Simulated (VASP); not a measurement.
Write the native input for VASP 6.6.1 that does the following.

```yaml
Task: relaxation of cell and atoms
Functional: PBE
Potentials_or_basis: VASP PAW PBE potentials, release 64 (Li_sv, Cr_pv)
Cutoff: 600 eV
k_mesh: 14 × 14 × 14
Occupations: gaussian, width 0.1 eV
Spin: no spin polarisation
Dipole_correction: no
Further_INCAR_settings: ALGO = Fast; EDIFF = 1e-06; IBRION = 2; EDIFFG = -0.01; NSW = 100; ISIF = 3
```

The structure of LiCr3 lies in POSCAR:

```
LiCr3
1.0
    3.5886738979      0.0000000000      0.0000000000
    0.0000000000      3.5886738979      0.0000000000
    0.0000000000      0.0000000000      3.5886738979
Li Cr
1 3
Direct
    0.0000000000      0.0000000000      0.0000000000
    0.0000000000      0.5000000000      0.5000000000
    0.5000000000      0.0000000000      0.5000000000
    0.5000000000      0.5000000000      0.0000000000
```

One way to write it, as run:

INCAR

```
SYSTEM = LiCr3
  ALGO = Fast
  EDIFF = 1E-6
  EDIFFG = -0.01
  ENCUT = 600
  GGA = PE
  IBRION = 2
  ISIF = 3
  ISMEAR = 0
  LASPH = .True.
  LCHARG = .False.
  LREAL = .False.
  LWAVE = .False.
  NELM = 100
  NSW = 100
  PREC = Accurate
  SIGMA = 0.1
```

KPOINTS

```
k-points
0
Gamma
  14 14 14
  0 0 0
```

Potentials or basis: VASP PAW PBE potentials, release 64 (Li_sv, Cr_pv).

The run is started by

```console
$ cat potpaw_PBE.64/Li_sv/POTCAR potpaw_PBE.64/Cr_pv/POTCAR > POTCAR
$ mpirun -np 1 vasp_std > vasp.out
```

Results of the run:

The relaxed volume is 11.42 Å³/atom and the relaxed cell is a = 3.575 Å, b = 3.575 Å, c = 3.575 Å, α = 90.00°, β = 90.00°, γ = 90.00°. The space group after relaxing (to 0.1 Å) is Pm-3m (No. 221). The energy gained by relaxing is 0.8 meV/atom. The ionic steps are 3. The pressure after relaxing is -0.1 GPa and the band gap on the k mesh is zero (an odd number of electrons rules out a gap without spin polarisation).

Caveat: the cutoff is under 1.25 times the usual one of these potentials, so pressure, stress and relaxed cells hold a basis-set (Pulay) error; the run has no spin polarisation.

Wall time 10 min on 1 thread of Oxide Virtual Turin-like Processor, on a shared host, peak memory 0.23 GiB.
